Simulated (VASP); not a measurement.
# Cs2Ag2SeI2Cl2 (a cell with a defect) in VASP: single point with r2SCAN

Aim: the single point of Cs2Ag2SeI2Cl2 (a cell with a defect) with r2SCAN.

Program: VASP 6.6.1. These are calculated values, not measurements. Logs are shortened: lines on timing, memory, paths and dates and some standing lists are left out, and cuts for length are marked.

## Step 1: The cell of the first run

The cell holds a defect, 9 atoms: a = 5.122 Å, b = 7.805 Å, c = 7.950 Å, α = 90.82°, β = 88.70°, γ = 70.15°.

## Step 2: Single point, r2SCAN

POSCAR

```
Cs2Ag2SeI2Cl2
1.0
    5.1220060000     -0.0294790000     -0.0575320000
    2.6087850000     -7.3558690000      0.0608930000
    0.0909620000      0.0874570000     -7.9492950000
Cs I Ag Cl Se
2 2 2 2 1
Direct
    0.3778470000      0.2216550000      0.2534370000
    0.6540600000      0.7660730000      0.7503290000
    0.3198200000      0.3857050000      0.7753450000
    0.7236990000      0.6128680000      0.2734640000
    0.8759040000      0.2337980000      0.7360880000
    0.1461030000      0.7568190000      0.2607330000
    0.0028650000      0.0153930000      0.5097240000
    0.0087130000      0.0094970000      0.9877040000
    0.2479080000      0.5664940000      0.9722100000
```

INCAR.step1

```
SYSTEM = Cs2Ag2SeI2Cl2
  ALGO = Normal
  EDIFF = 1E-5
  ENCUT = 440
  GGA = PE
  GGA_COMPAT = .FALSE.
  ISMEAR = -1
  LASPH = .TRUE.
  LCHARG = .FALSE.
  LREAL = .FALSE.
  LWAVE = .TRUE.
  NBANDS = 47
  NELM = 120
  PREC = Accurate
  SIGMA = 0.03
```

INCAR.step2

```
SYSTEM = Cs2Ag2SeI2Cl2
  ALGO = Normal
  EDIFF = 1E-6
  ENCUT = 440
  GGA_COMPAT = .FALSE.
  ISIF = 2
  ISMEAR = -1
  ISTART = 1
  LASPH = .TRUE.
  LCHARG = .FALSE.
  LMIXTAU = .TRUE.
  LREAL = .FALSE.
  LWAVE = .FALSE.
  METAGGA = R2SCAN
  NBANDS = 47
  NELM = 120
  PREC = Accurate
  SIGMA = 0.03
```

KPOINTS

```
Automatic mesh
0
Gamma
  4 3 3
  0 0.5 0
```

Potentials or basis: VASP PAW PBE potentials, release 64 (Cs_sv, I, Ag, Cl, Se).

Launch:

```
$ cat potpaw_PBE.64/Cs_sv/POTCAR potpaw_PBE.64/I/POTCAR potpaw_PBE.64/Ag/POTCAR potpaw_PBE.64/Cl/POTCAR potpaw_PBE.64/Se/POTCAR > POTCAR
$ cp INCAR.step1 INCAR
$ mpirun -np 1 vasp_std > vasp.out
$ cp INCAR.step2 INCAR
$ mpirun -np 1 vasp_std > vasp.out
```

OUTCAR:

```text
SYSTEM = Cs2Ag2SeI2Cl2
   EDIFF = 1E-6
   ENCUT = 440
   ISIF = 2
   ISMEAR = -1
   ISTART = 1
   LASPH = .TRUE.
   LREAL = .FALSE.
   METAGGA = R2SCAN
   NELM = 120
   PREC = Accurate

 ion  position               nearest neighbor table
   1  0.378  0.222  0.253-
   2  0.654  0.766  0.750-
   3  0.320  0.386  0.775-   9 2.03   5 2.70   5 2.92
   4  0.724  0.613  0.273-   6 2.76   6 2.79
   5  0.876  0.234  0.736-   7 2.38   8 2.62   3 2.70   3 2.92
   6  0.146  0.757  0.261-   9 2.66   7 2.71   4 2.76   4 2.79   8 2.89
   7  0.003  0.015  0.510-   5 2.38   6 2.71
   8  0.009  0.009  0.988-   5 2.62   6 2.89
   9  0.248  0.566  0.972-   3 2.03   6 2.66

  LATTYP: Found a triclinic cell.
 ALAT       =    13.4254462602
 B/A-ratio  =     1.2557342284
 C/A-ratio  =     0.3815451512
 COS(alpha) =     0.0001005982
 COS(beta)  =     0.5790746461
 COS(gamma) =     0.7735219483

  Lattice vectors:

 A1 = (   7.7261890000,   7.3843680000,  -8.1252520000)
 A2 = (  -0.0046020000,  14.7697160000,  -8.1286130000)
 A3 = (   5.1220060000,  -0.0294790000,  -0.0575320000)

Analysis of symmetry for initial positions (statically):
=====================================================================
 Subroutine PRICEL returns:
 Original cell was already a primitive cell.

 Routine SETGRP: Setting up the symmetry group for a
 triclinic supercell.

 Subroutine GETGRP returns: Found  1 space group operations
 (whereof  1 operations were pure point group operations)
 out of a pool of  2 trial point group operations.

The static configuration has the point symmetry C_1 .

Analysis of symmetry for dynamics (positions and initial velocities):
=====================================================================
 Subroutine PRICEL returns:
 Original cell was already a primitive cell.

 Routine SETGRP: Setting up the symmetry group for a
 triclinic supercell.

 Subroutine GETGRP returns: Found  1 space group operations
 (whereof  1 operations were pure point group operations)
 out of a pool of  2 trial point group operations.

The dynamic configuration has the point symmetry C_1 .

 Subroutine INISYM returns: Found  1 space group operations
 (whereof  1 operations are pure point group operations),
 and found     1 'primitive' translations

----------------------------------------------------------------------------------------

                                     Primitive cell

  volume of cell :     298.8136

  direct lattice vectors                    reciprocal lattice vectors
     5.122006000 -0.029479000 -0.057532000     0.195669270  0.069419657  0.003002745
     2.608785000 -7.355869000  0.060893000    -0.000801064 -0.136242453 -0.001508086
     0.090962000  0.087457000 -7.949295000    -0.001422267 -0.001546057 -0.125830603

  length of vectors
     5.122413924  7.805016072  7.950296460     0.207640479  0.136253154  0.125848138

  position of ions in fractional coordinates (direct lattice)
     0.377847000  0.221655000  0.253437000
     0.654060000  0.766073000  0.750329000
     0.319820000  0.385705000  0.775345000
     0.723699000  0.612868000  0.273464000
     0.875904000  0.233798000  0.736088000
     0.146103000  0.756819000  0.260733000
     0.002865000  0.015393000  0.509724000
     0.008713000  0.009497000  0.987704000
     0.247908000  0.566494000  0.972210000

  ion indices of the primitive-cell ions
   primitive index   ion index
                 1           1
                 2           2
                 3           3
                 4           4
                 5           5
                 6           6
                 7           7
                 8           8
                 9           9

----------------------------------------------------------------------------------------

 KPOINTS: Automatic mesh

Automatic generation of k-mesh.
 Grid dimensions read from file:
 generate k-points for:    4    3    3

 Generating k-lattice:

  Cartesian coordinates                     Fractional coordinates (reciprocal lattice)
     0.048917318  0.017354914  0.000750686     0.250000000  0.000000000  0.000000000
    -0.000267021 -0.045414151 -0.000502695     0.000000000  0.333333333  0.000000000
    -0.000474089 -0.000515352 -0.041943534     0.000000000  0.000000000  0.333333333

  Length of vectors
     0.051910120  0.045417718  0.041949379

  Shift w.r.t. Gamma in fractional coordinates (k-lattice)
     0.000000000  0.500000000  0.000000000

 Subroutine IBZKPT returns following result:
 ===========================================

 Found     19 irreducible k-points:

 Following reciprocal coordinates:
            Coordinates               Weight
 -0.000000  0.166667  0.000000      2.000000
  0.250000  0.166667  0.000000      2.000000
  0.500000  0.166667  0.000000      2.000000
 -0.250000  0.166667 -0.000000      2.000000
  0.000000  0.500000  0.000000      1.000000
  0.250000  0.500000  0.000000      2.000000
[... 11 lines left out ...]
  0.500000 -0.166667  0.333333      2.000000
 -0.250000 -0.166667  0.333333      2.000000
   k-points           NKPTS =     19   k-points in BZ     NKDIM =     19   number of bands    NBANDS=     47
   number of dos      NEDOS =    301   number of ions     NIONS =      9
   total plane-waves  NPLWV = 104976
   dimension x,y,z NGX =    36 NGY =   54 NGZ =   54
   dimension x,y,z NGXF=    72 NGYF=  108 NGZF=  108
   ions per type =               2   2   2   2   1
   NGX,Y,Z   is equivalent  to a cutoff of  11.68, 11.50, 11.29 a.u.
   NGXF,Y,Z  is equivalent  to a cutoff of  23.37, 23.00, 22.58 a.u.
 SYSTEM =  Cs2Ag2SeI2Cl2
   PREC   = accura    normal or accurate (medium, high low for compatibility)
   ISTART =      1    job   : 0-new  1-cont  2-samecut
   ICHARG =      0    charge: 1-file 2-atom 10-const
   ISPIN  =      1    spin polarized calculation?
   LNONCOLLINEAR =      F non collinear calculations
   LSORBIT =      F    spin-orbit coupling
   LASPH  =      T    aspherical Exc in radial PAW
   ENCUT  =  440.0 eV  32.34 Ry    5.69 a.u.   8.76 13.35 13.60*2*pi/ulx,y,z
   NELM   =    120;   NELMIN=  2; NELMDL=  0     # of ELM steps
   EDIFF  = 0.1E-05   stopping-criterion for ELM
   LREAL  =      F    real-space projection
   EDIFFG = 0.1E-04   stopping-criterion for IOM
   NSW    =      0    number of steps for IOM
   IBRION =     -1    ionic relax: 0-MD 1-quasi-New 2-CG
   NFREE  =      0    steps in history (QN), initial steepest desc. (CG)
   ISIF   =      2    stress and relaxation
   ISYM   =      2    0-nonsym 1-usesym 2-fastsym
   POTIM  = 0.5000    time-step for ionic-motion
   TEBEG  =    0.0;   TEEND  =   0.0 temperature during run
   PSTRESS=    0.0 pullay stress
   NELECT =      74.0000    total number of electrons
   NUPDOWN=      -1.0000    fix difference up-down
   EMIN   =  10.00;   EMAX   =-10.00  energy-range for DOS
   EFERMI =   0.00;   METHOD = LEGACY
   ISMEAR =    -1;   SIGMA  =   0.03  broadening in eV -4-tet -1-fermi 0-gaus
   EFERMI_NEDOS =   21; number of points for ismear=-14 and -15
   IALGO  =     38    algorithm
   IMIX   =      4    mixing-type and parameters
     AMIX     =   0.40;   BMIX     =  1.00
     AMIX_MAG =   1.60;   BMIX_MAG =  1.00
  volume/ion in A,a.u.               =      33.20       224.05
  Fermi-wavevector in a.u.,A,eV,Ry     =   1.028060  1.942752 14.380107  1.056908
  Thomas-Fermi vector in A             =   2.162037
   LORBIT       =      0    0 simple, 1 ext, 2 COOP (PROOUT), +10 PAW based schemes
   METAGGA = R2SCAN    functional components
   LHFCALC =     F    Hartree Fock is set to
   AEXX    =    0.0000 exact exchange contribution
   IVDW    =     0    specifies the selected vdW correction
   LEPSILON=     F    determine dielectric tensor
   LRPA    =     F    only Hartree local field effects (RPA)
 non-spin polarized calculation
  energy-cutoff  :      440.00
  volume of cell :      298.81
 maximum number of plane-waves:      6280
   NGX = 17   NGY = 27   NGZ = 27

 number of electron      74.0000000 magnetization

 Free energy of the ion-electron system (eV)
  ---------------------------------------------------
  ext. energy  EPLUGINS =         0.00000000
  ---------------------------------------------------
  free energy    TOTEN  =      -173.15437309 eV

  energy without entropy =     -173.15437309  energy(sigma->0) =     -173.15437309

 E-fermi :   3.3853     XC(G=0):  -8.8523

 val. band max:        2.6512758870   @ k =   0.5000   0.5000   0.0000
 cond. band min:       4.3717588067   @ k =   0.0000   0.5000   0.0000
 fundamental gap:      1.7204829196
 Fermi energy:         3.3852731190

 k-point     1 :      -0.0000    0.1667    0.0000
  band No.  band energies     occupation
      1     -19.2554      2.00000
      2     -19.1959      2.00000
      3     -14.7761      2.00000
      4     -13.1174      2.00000
      5     -12.4402      2.00000
      6     -10.2854      2.00000
[... 39 lines left out ...]
     46       8.3700      0.00000
     47       8.6143      0.00000

 k-point     2 :       0.2500    0.1667    0.0000
  band No.  band energies     occupation
      1     -19.2515      2.00000
      2     -19.1898      2.00000
      3     -14.7714      2.00000
      4     -13.1171      2.00000
      5     -12.4375      2.00000
      6     -10.2169      2.00000
[... 39 lines left out ...]
     46       8.1741      0.00000
     47       8.4346      0.00000

 k-point     3 :       0.5000    0.1667    0.0000
  band No.  band energies     occupation
      1     -19.2473      2.00000
      2     -19.1836      2.00000
      3     -14.7667      2.00000
      4     -13.1180      2.00000
      5     -12.4388      2.00000
      6     -10.1511      2.00000
[... 39 lines left out ...]
     46       8.8575      0.00000
     47       9.0214      0.00000

 k-point     4 :      -0.2500    0.1667   -0.0000
  band No.  band energies     occupation
      1     -19.2511      2.00000
      2     -19.1898      2.00000
      3     -14.7714      2.00000
      4     -13.1180      2.00000
      5     -12.4414      2.00000
      6     -10.2230      2.00000
[... 689 lines left out ...]
     46       8.5267      0.00000
     47       8.7506      0.00000

 k-point    18 :       0.5000   -0.1667    0.3333
  band No.  band energies     occupation
      1     -19.2471      2.00000
      2     -19.1836      2.00000
      3     -14.7676      2.00000
      4     -13.1147      2.00000
      5     -12.4435      2.00000
      6     -10.1555      2.00000
[... 39 lines left out ...]
     46       8.7999      0.00000
     47       8.9531      0.00000

 k-point    19 :      -0.2500   -0.1667    0.3333
  band No.  band energies     occupation
      1     -19.2511      2.00000
      2     -19.1900      2.00000
      3     -14.7724      2.00000
      4     -13.1149      2.00000
      5     -12.4411      2.00000
      6     -10.2255      2.00000
[... 39 lines left out ...]
     46       8.4524      0.00000
     47       8.6240      0.00000

------------------------ aborting loop because EDIFF is reached ----------------------------------------

  FORCE on cell =-STRESS in cart. coord.  units (eV):
  Direction    XX          YY          ZZ          XY          YZ          ZX
  --------------------------------------------------------------------------------------
  -------------------------------------------------------------------------------------
  Total        3.7580847     19.1819823     23.6561626     -0.3410923     18.2322293     -0.5165676
  in kB       20.1500775    102.8498464    126.8394820     -1.8288669     97.7574664     -2.7697291
  external PRESSURE =      83.2798020 kB  Pullay stress =       0.0000000 kB

 VOLUME and BASIS-vectors are now :
 -----------------------------------------------------------------------------
  energy-cutoff  :      440.00
  volume of cell :      298.81
      direct lattice vectors                 reciprocal lattice vectors
     5.122006000 -0.029479000 -0.057532000     0.195669270  0.069419657  0.003002745
     2.608785000 -7.355869000  0.060893000    -0.000801064 -0.136242453 -0.001508086
     0.090962000  0.087457000 -7.949295000    -0.001422267 -0.001546057 -0.125830603

 POSITION                                       TOTAL-FORCE (eV/Angst)
 -----------------------------------------------------------------------------------
      2.53664     -1.61944     -2.02289         0.175975      0.520678     -0.115695
      5.41687     -5.58879     -5.95557        -0.115174     -0.462971      0.071058
      2.71487     -2.77881     -6.15836        -1.272572     10.109884     12.045578
      5.33051     -4.50559     -2.17816        -0.376283     -0.169336     -0.660220
      5.16327     -1.68123     -5.88754         0.414159     -0.194298     -0.540960
      2.74644     -5.54857     -2.03496         0.099959     -0.609968     -0.447673
      0.10120     -0.06873     -4.05117         0.066917      0.657361      0.882128
      0.15925      0.01627     -7.85147         0.024821     -0.412741     -0.449783
      2.83608     -4.08934     -7.70815         0.982197     -9.438608    -10.784433
 -----------------------------------------------------------------------------------
    total drift:                               -0.000621     -0.002732     -0.000344

  FREE ENERGIE OF THE ION-ELECTRON SYSTEM (eV)
  ---------------------------------------------------
  free  energy   TOTEN  =      -173.1543730860 eV

  energy  without entropy=     -173.1543730859  energy(sigma->0) =     -173.15437309
```

Wall time 25 min (1 thread of Intel Xeon 8259CL, shared host); peak memory 0.46 GiB.

Results:

| Property | Result |
| --- | --- |
| Free energy | -173.1544 eV |
| Pressure | 8.3 GPa |
| Largest force | 15.777 eV/Å |
| Band gap on the k mesh | 1.72 eV |

Forces in eV/Å, atoms in the order of the input:
```
Cs    0.176   0.521  -0.116
Cs   -0.115  -0.463   0.071
I    -1.273  10.110  12.046
I    -0.376  -0.169  -0.660
Ag    0.414  -0.194  -0.541
Ag    0.100  -0.610  -0.448
Cl    0.067   0.657   0.882
Cl    0.025  -0.413  -0.450
Se    0.982  -9.439 -10.784
```

Stress tensor (GPa, compression positive):
```
 2.02 -0.18 -0.28
-0.18 10.28  9.78
-0.28  9.78 12.68
```

Caveat: the PAW data sets were made with another functional, which shifts forces and pressure a little; spin-orbit coupling is left out, which moves the levels of the heavy elements.
